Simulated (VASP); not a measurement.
# GaAs (GaAs (110), 3 layers) in VASP: single point with LDA

Aim: the single point of GaAs (GaAs (110), 3 layers) with LDA.

Everything below comes from runs of VASP 6.6.1. Logs are shortened: lines on timing, memory, paths and dates and some standing lists are left out, and cuts for length are marked.

## 1. The cell of the first run

The cell holds a slab with vacuum, 6 atoms: a = 3.962 Å, b = 5.603 Å, c = 19.962 Å, α = 90.00°, β = 90.00°, γ = 90.00°.

## 2. Single point, LDA

File INCAR:

```
SYSTEM = GaAs
PREC = Accurate
ENCUT = 520
EDIFF = 1E-7
ISMEAR = -1
SIGMA = 0.02
LREAL = .FALSE.
LASPH = .TRUE.
NELM = 60
ALGO = Normal
ISIF = 2
LWAVE = .FALSE.
LCHARG = .FALSE.
NBANDS = 36
```

File KPOINTS:

```
Automatic mesh
0
G
  7 5 1
  0 0 0
```

File POSCAR:

```
GaAs
1.0
    3.9619516307      0.0000000000      0.0000000000
    0.0000000000      5.6030457296      0.0000000000
    0.0000000000      0.0000000000     19.9620000000
Ga As
3 3
Direct
    0.2500000000      0.0875717740      0.4194812348
    0.7500000000      0.6726474701      0.4999953052
    0.2500000000      0.0875806441      0.5805270258
    0.7500000000      0.8697087613      0.3890043635
    0.2500000000      0.4127810378      0.5000029257
    0.7500000000      0.8697103127      0.6109891450
```

Potentials or basis: VASP PAW LDA potentials, release 64 (Ga_d, As).

On the command line:

```
$ cat potpaw_LDA.64/Ga_d/POTCAR potpaw_LDA.64/As/POTCAR > POTCAR
$ mpirun -np 1 vasp_std > vasp.out
```

OUTCAR:

```text
SYSTEM = GaAs
   PREC = Accurate
   ENCUT = 520
   EDIFF = 1E-7
   ISMEAR = -1
   LREAL = .FALSE.
   LASPH = .TRUE.
   NELM = 60
   ISIF = 2

 ion  position               nearest neighbor table
   1  0.250  0.088  0.419-   4 2.41   4 2.41   5 2.43
   2  0.750  0.673  0.500-   5 2.46   5 2.46   4 2.48   6 2.48
   3  0.250  0.088  0.581-   6 2.41   6 2.41   5 2.43
   4  0.750  0.870  0.389-   1 2.41   1 2.41   2 2.48
   5  0.250  0.413  0.500-   3 2.43   1 2.43   2 2.46   2 2.46
   6  0.750  0.870  0.611-   3 2.41   3 2.41   2 2.48

  LATTYP: Found a simple orthorhombic cell.
 ALAT       =     3.9619516307
 B/A-ratio  =     1.4142135624
 C/A-ratio  =     5.0384259730

  Lattice vectors:

 A1 = (   3.9619516307,   0.0000000000,   0.0000000000)
 A2 = (   0.0000000000,   5.6030457296,   0.0000000000)
 A3 = (   0.0000000000,   0.0000000000,  19.9620000000)

Analysis of symmetry for initial positions (statically):
=====================================================================
 Subroutine PRICEL returns:
 Original cell was already a primitive cell.

 Routine SETGRP: Setting up the symmetry group for a
 simple orthorhombic supercell.

 Subroutine GETGRP returns: Found  2 space group operations
 (whereof  1 operations were pure point group operations)
 out of a pool of  8 trial point group operations.

The static configuration has the point symmetry C_1 .
 The point group associated with its full space group is C_1h.

Analysis of symmetry for dynamics (positions and initial velocities):
=====================================================================
 Subroutine PRICEL returns:
 Original cell was already a primitive cell.

 Routine SETGRP: Setting up the symmetry group for a
 simple orthorhombic supercell.

 Subroutine GETGRP returns: Found  2 space group operations
 (whereof  1 operations were pure point group operations)
 out of a pool of  8 trial point group operations.

The dynamic configuration has the point symmetry C_1 .
 The point group associated with its full space group is C_1h.

 Subroutine INISYM returns: Found  2 space group operations
 (whereof  1 operations are pure point group operations),
 and found     1 'primitive' translations

----------------------------------------------------------------------------------------

                                     Primitive cell

  volume of cell :     443.1364

  direct lattice vectors                    reciprocal lattice vectors
     3.961951631  0.000000000  0.000000000     0.252400860  0.000000000  0.000000000
     0.000000000  5.603045730  0.000000000     0.000000000  0.178474360  0.000000000
     0.000000000  0.000000000 19.962000000     0.000000000  0.000000000  0.050095181

  length of vectors
     3.961951631  5.603045730 19.962000000     0.252400860  0.178474360  0.050095181

  position of ions in fractional coordinates (direct lattice)
     0.250000000  0.087571774  0.419481235
     0.750000000  0.672647470  0.499995305
     0.250000000  0.087580644  0.580527026
     0.750000000  0.869708761  0.389004363
     0.250000000  0.412781038  0.500002926
     0.750000000  0.869710313  0.610989145

  ion indices of the primitive-cell ions
   primitive index   ion index
                 1           1
                 2           2
                 3           3
                 4           4
                 5           5
                 6           6

----------------------------------------------------------------------------------------

 KPOINTS: Automatic mesh

Automatic generation of k-mesh.
 Grid dimensions read from file:
 generate k-points for:    7    5    1

 Generating k-lattice:

  Cartesian coordinates                     Fractional coordinates (reciprocal lattice)
     0.036057266  0.000000000  0.000000000     0.142857143  0.000000000  0.000000000
     0.000000000  0.035694872  0.000000000     0.000000000  0.200000000  0.000000000
     0.000000000  0.000000000  0.050095181     0.000000000  0.000000000  1.000000000

  Length of vectors
     0.036057266  0.035694872  0.050095181

  Shift w.r.t. Gamma in fractional coordinates (k-lattice)
     0.000000000  0.000000000  0.000000000

 Subroutine IBZKPT returns following result:
 ===========================================

 Found     12 irreducible k-points:

 Following reciprocal coordinates:
            Coordinates               Weight
  0.000000  0.000000  0.000000      1.000000
  0.142857  0.000000  0.000000      2.000000
  0.285714  0.000000  0.000000      2.000000
  0.428571  0.000000  0.000000      2.000000
  0.000000  0.200000  0.000000      2.000000
  0.142857  0.200000  0.000000      4.000000
  0.285714  0.200000  0.000000      4.000000
  0.428571  0.200000  0.000000      4.000000
  0.000000  0.400000  0.000000      2.000000
  0.142857  0.400000  0.000000      4.000000
  0.285714  0.400000  0.000000      4.000000
  0.428571  0.400000  0.000000      4.000000
   k-points           NKPTS =     12   k-points in BZ     NKDIM =     12   number of bands    NBANDS=     36
   number of dos      NEDOS =    301   number of ions     NIONS =      6
   total plane-waves  NPLWV = 189000
   dimension x,y,z NGX =    30 NGY =   42 NGZ =  150
   dimension x,y,z NGXF=    60 NGYF=   84 NGZF=  300
   ions per type =               3   3
   NGX,Y,Z   is equivalent  to a cutoff of  12.59, 12.46, 12.49 a.u.
   NGXF,Y,Z  is equivalent  to a cutoff of  25.18, 24.92, 24.98 a.u.
 SYSTEM =  GaAs
   PREC   = accura    normal or accurate (medium, high low for compatibility)
   ISTART =      0    job   : 0-new  1-cont  2-samecut
   ICHARG =      2    charge: 1-file 2-atom 10-const
   ISPIN  =      1    spin polarized calculation?
   LNONCOLLINEAR =      F non collinear calculations
   LSORBIT =      F    spin-orbit coupling
   LASPH  =      T    aspherical Exc in radial PAW
   ENCUT  =  520.0 eV  38.22 Ry    6.18 a.u.   7.37 10.42 37.12*2*pi/ulx,y,z
   NELM   =     60;   NELMIN=  2; NELMDL= -5     # of ELM steps
   EDIFF  = 0.1E-06   stopping-criterion for ELM
   LREAL  =      F    real-space projection
   EDIFFG = 0.1E-05   stopping-criterion for IOM
   NSW    =      0    number of steps for IOM
   IBRION =     -1    ionic relax: 0-MD 1-quasi-New 2-CG
   NFREE  =      0    steps in history (QN), initial steepest desc. (CG)
   ISIF   =      2    stress and relaxation
   ISYM   =      2    0-nonsym 1-usesym 2-fastsym
   POTIM  = 0.5000    time-step for ionic-motion
   TEBEG  =    0.0;   TEEND  =   0.0 temperature during run
   PSTRESS=    0.0 pullay stress
   NELECT =      54.0000    total number of electrons
   NUPDOWN=      -1.0000    fix difference up-down
   EMIN   =  10.00;   EMAX   =-10.00  energy-range for DOS
   EFERMI =   0.00;   METHOD = LEGACY
   ISMEAR =    -1;   SIGMA  =   0.02  broadening in eV -4-tet -1-fermi 0-gaus
   EFERMI_NEDOS =   21; number of points for ismear=-14 and -15
   IALGO  =     38    algorithm
   IMIX   =      4    mixing-type and parameters
     AMIX     =   0.40;   BMIX     =  1.00
     AMIX_MAG =   1.60;   BMIX_MAG =  1.00
  volume/ion in A,a.u.               =      73.86       498.41
  Fermi-wavevector in a.u.,A,eV,Ry     =   0.811634  1.533766  8.962837  0.658750
  Thomas-Fermi vector in A             =   1.921030
   LORBIT       =      0    0 simple, 1 ext, 2 COOP (PROOUT), +10 PAW based schemes
   GGA     = CA    functional components
   LHFCALC =     F    Hartree Fock is set to
   AEXX    =    0.0000 exact exchange contribution
   IVDW    =     0    specifies the selected vdW correction
   LEPSILON=     F    determine dielectric tensor
   LRPA    =     F    only Hartree local field effects (RPA)
 non-spin polarized calculation
  energy-cutoff  :      520.00
  volume of cell :      443.14
 maximum number of plane-waves:     11997
 NGX is ok and might be reduce to    30
   NGX = 15   NGY = 21   NGZ = 75

 number of electron      53.9999988 magnetization

 Free energy of the ion-electron system (eV)
  ---------------------------------------------------
  ext. energy  EPLUGINS =         0.00000000
  ---------------------------------------------------
  free energy    TOTEN  =       -26.57773424 eV

  energy without entropy =      -26.57766509  energy(sigma->0) =      -26.57769967

 E-fermi :  -2.3624     XC(G=0):  -3.7530

 val. band max:       -2.4705103658   @ k =   0.0000   0.0000   0.0000
 cond. band min:      -2.2404530847   @ k =   0.4286   0.0000   0.0000
 fundamental gap:      0.2300572811
 Fermi energy:        -2.3624357084

 k-point     1 :       0.0000    0.0000    0.0000
  band No.  band energies     occupation
      1     -17.5237      2.00000
      2     -17.4777      2.00000
      3     -17.4694      2.00000
      4     -17.3886      2.00000
      5     -17.3782      2.00000
      6     -17.3775      2.00000
[... 28 lines left out ...]
     35       2.1810      0.00000
     36       2.5651      0.00000

 k-point     2 :       0.1429    0.0000    0.0000
  band No.  band energies     occupation
      1     -17.5223      2.00000
      2     -17.4729      2.00000
      3     -17.4678      2.00000
      4     -17.3894      2.00000
      5     -17.3836      2.00000
      6     -17.3752      2.00000
[... 28 lines left out ...]
     35       2.1586      0.00000
     36       2.7538      0.00000

 k-point     3 :       0.2857    0.0000    0.0000
  band No.  band energies     occupation
      1     -17.5208      2.00000
      2     -17.4621      2.00000
      3     -17.4617      2.00000
      4     -17.3993      2.00000
      5     -17.3978      2.00000
      6     -17.3835      2.00000
[... 28 lines left out ...]
     35       3.0400      0.00000
     36       3.2844      0.00000

 k-point     4 :       0.4286    0.0000    0.0000
  band No.  band energies     occupation
      1     -17.5211      2.00000
      2     -17.4543      2.00000
      3     -17.4500      2.00000
      4     -17.4171      2.00000
      5     -17.4144      2.00000
      6     -17.3849      2.00000
[... 28 lines left out ...]
     35       3.0493      0.00000
     36       3.7638      0.00000

 k-point     5 :       0.0000    0.2000    0.0000
  band No.  band energies     occupation
      1     -17.5277      2.00000
      2     -17.4782      2.00000
      3     -17.4686      2.00000
      4     -17.3888      2.00000
      5     -17.3779      2.00000
      6     -17.3717      2.00000
[... 28 lines left out ...]
     35       2.6145      0.00000
     36       2.7216      0.00000

 k-point     6 :       0.1429    0.2000    0.0000
  band No.  band energies     occupation
      1     -17.5250      2.00000
      2     -17.4734      2.00000
      3     -17.4669      2.00000
      4     -17.3895      2.00000
      5     -17.3837      2.00000
      6     -17.3710      2.00000
[... 28 lines left out ...]
     35       2.3107      0.00000
     36       2.7919      0.00000

 k-point     7 :       0.2857    0.2000    0.0000
  band No.  band energies     occupation
      1     -17.5203      2.00000
      2     -17.4620      2.00000
      3     -17.4615      2.00000
      4     -17.3985      2.00000
      5     -17.3981      2.00000
      6     -17.3828      2.00000
[... 28 lines left out ...]
     35       3.1070      0.00000
     36       3.3605      0.00000

 k-point     8 :       0.4286    0.2000    0.0000
  band No.  band energies     occupation
      1     -17.5178      2.00000
      2     -17.4541      2.00000
      3     -17.4501      2.00000
      4     -17.4159      2.00000
      5     -17.4146      2.00000
      6     -17.3843      2.00000
[... 28 lines left out ...]
     35       3.5750      0.00000
     36       3.6039      0.00000

 k-point     9 :       0.0000    0.4000    0.0000
  band No.  band energies     occupation
      1     -17.5336      2.00000
      2     -17.4791      2.00000
      3     -17.4674      2.00000
      4     -17.3890      2.00000
      5     -17.3775      2.00000
      6     -17.3624      2.00000
[... 28 lines left out ...]
     35       2.4817      0.00000
     36       2.7352      0.00000

 k-point    10 :       0.1429    0.4000    0.0000
  band No.  band energies     occupation
      1     -17.5290      2.00000
      2     -17.4742      2.00000
      3     -17.4656      2.00000
      4     -17.3895      2.00000
      5     -17.3837      2.00000
      6     -17.3702      2.00000
[... 28 lines left out ...]
     35       2.7058      0.00000
     36       2.7308      0.00000

 k-point    11 :       0.2857    0.4000    0.0000
  band No.  band energies     occupation
      1     -17.5194      2.00000
      2     -17.4626      2.00000
      3     -17.4604      2.00000
      4     -17.3985      2.00000
      5     -17.3972      2.00000
      6     -17.3816      2.00000
[... 28 lines left out ...]
     35       3.1114      0.00000
     36       3.5565      0.00000

 k-point    12 :       0.4286    0.4000    0.0000
  band No.  band energies     occupation
      1     -17.5122      2.00000
      2     -17.4536      2.00000
      3     -17.4503      2.00000
      4     -17.4150      2.00000
      5     -17.4141      2.00000
      6     -17.3833      2.00000
[... 28 lines left out ...]
     35       3.0103      0.00000
     36       3.4507      0.00000

------------------------ aborting loop because EDIFF is reached ----------------------------------------

  FORCE on cell =-STRESS in cart. coord.  units (eV):
  Direction    XX          YY          ZZ          XY          YZ          ZX
  --------------------------------------------------------------------------------------
  -------------------------------------------------------------------------------------
  Total       -2.3347124     -1.7545588      0.2096569      0.0000000     -0.0007206      0.0000000
  in kB       -8.4412464     -6.3436780      0.7580230      0.0000000     -0.0026055      0.0000000
  external PRESSURE =      -4.6756338 kB  Pullay stress =       0.0000000 kB

 VOLUME and BASIS-vectors are now :
 -----------------------------------------------------------------------------
  energy-cutoff  :      520.00
  volume of cell :      443.14
      direct lattice vectors                 reciprocal lattice vectors
     3.961951631  0.000000000  0.000000000     0.252400860  0.000000000  0.000000000
     0.000000000  5.603045730  0.000000000     0.000000000  0.178474360  0.000000000
     0.000000000  0.000000000 19.962000000     0.000000000  0.000000000  0.050095181

 POSITION                                       TOTAL-FORCE (eV/Angst)
 -----------------------------------------------------------------------------------
      0.99049      0.49067      8.37368         0.000000      0.011660     -0.004768
      2.97146      3.76887      9.98091         0.000000     -0.001971      0.000178
      0.99049      0.49072     11.58848         0.000000      0.011924      0.004191
      2.97146      4.87302      7.76531         0.000000     -0.021079     -0.043604
      0.99049      2.31283      9.98106         0.000000      0.021054      0.000034
      2.97146      4.87303     12.19657         0.000000     -0.021588      0.043968
 -----------------------------------------------------------------------------------
    total drift:                                0.000000     -0.000257      0.000003

  FREE ENERGIE OF THE ION-ELECTRON SYSTEM (eV)
  ---------------------------------------------------
  free  energy   TOTEN  =       -26.5777342400 eV

  energy  without entropy=      -26.5776650938  energy(sigma->0) =      -26.57769967
```

It took 8 min on 1 thread of AMD EPYC 7R13, shared host; peak memory 0.4 GiB.

What came out:

```yaml
Free_energy: -26.5777 eV
Largest_force: 0.049 eV/Å
Band_gap_on_the_k_mesh: 0.23 eV, indirect (least direct gap 0.93 eV)
```

Forces in eV/Å, atoms in the order of the input:
```
Ga   0.000  0.012 -0.005
Ga   0.000 -0.002  0.000
Ga   0.000  0.012  0.004
As   0.000 -0.021 -0.044
As   0.000  0.021  0.000
As   0.000 -0.022  0.044
```
